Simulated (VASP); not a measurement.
A run of VASP 6.6.1 is set up as follows.

POSCAR

```
N
1.0
    4.0840619700      0.0000000000      0.0000000000
    0.0000000000      4.0840619700      0.0000000000
    0.0000000000      0.0000000000      5.3459132500
N
4
Direct
    0.4042752000      0.5957248000      0.5000000000
    0.0957248000      0.0957248000      0.0000000000
    0.5957248000      0.4042752000      0.5000000000
    0.9042752000      0.9042752000      0.0000000000
```

Contents of INCAR.step1:

```
ALGO = Normal ; EDIFF = 1E-5
ENCUT = 520 ; GGA = PE
ISIF = 2 ; ISMEAR = -1
LASPH = T ; LREAL = F
LWAVE = T ; NBANDS = 18
NELM = 80 ; PREC = Accurate
SIGMA = 0.05
```

INCAR.step2

```
AEXX = 0.25 ; ALGO = Normal
EDIFF = 1E-6 ; ENCUT = 520
GGA = PE ; HFSCREEN = 0.3
ISIF = 2 ; ISMEAR = -1
ISTART = 1 ; LASPH = T
LCHARG = T ; LELF = T
LHFCALC = T ; LREAL = F
LVHAR = T ; LWAVE = F
NBANDS = 18 ; NELM = 80
PREC = Accurate ; PRECFOCK = Normal
SIGMA = 0.05
```

Contents of KPOINTS:

```
k-points
0
Gamma
  4 4 3
```

Potentials or basis: VASP PAW PBE potentials, release 64 (N).

Launch:

```console
$ cat potpaw_PBE.64/N/POTCAR > POTCAR
$ cp INCAR.step1 INCAR
$ mpirun -np 1 vasp_std > vasp.out
$ cp INCAR.step2 INCAR
$ mpirun -np 1 vasp_std > vasp.out
```

Problem. What does it give for the largest force?

Solution. 0.566 eV/Å.

Problem. What does it give for the pressure?

Solution. -0.5 GPa.

Problem. What does it give for the band gap on the k mesh?

Solution. 8.85 eV (least direct gap 9.06 eV).

Stress tensor (GPa, compression positive):
```
-0.92  0.00  0.00
 0.00 -0.92  0.00
 0.00  0.00  0.25
```

Caveat: the standard files for N, O and F lose accuracy on very short bonds; this functional lacks dispersion, which holds the molecules together, so the pressure and a relaxed volume are unreliable; the PAW data sets were made with another functional, which shifts forces and pressure a little. A k mesh can miss the band edges.

Time and hardware: the VASP run behind this (4 atoms in its input) needed 6.9 min (wall time) on one MPI rank of Intel Xeon Platinum 8259CL (Skylake/Cascade Lake). The host was shared with other jobs, which can slow a run.
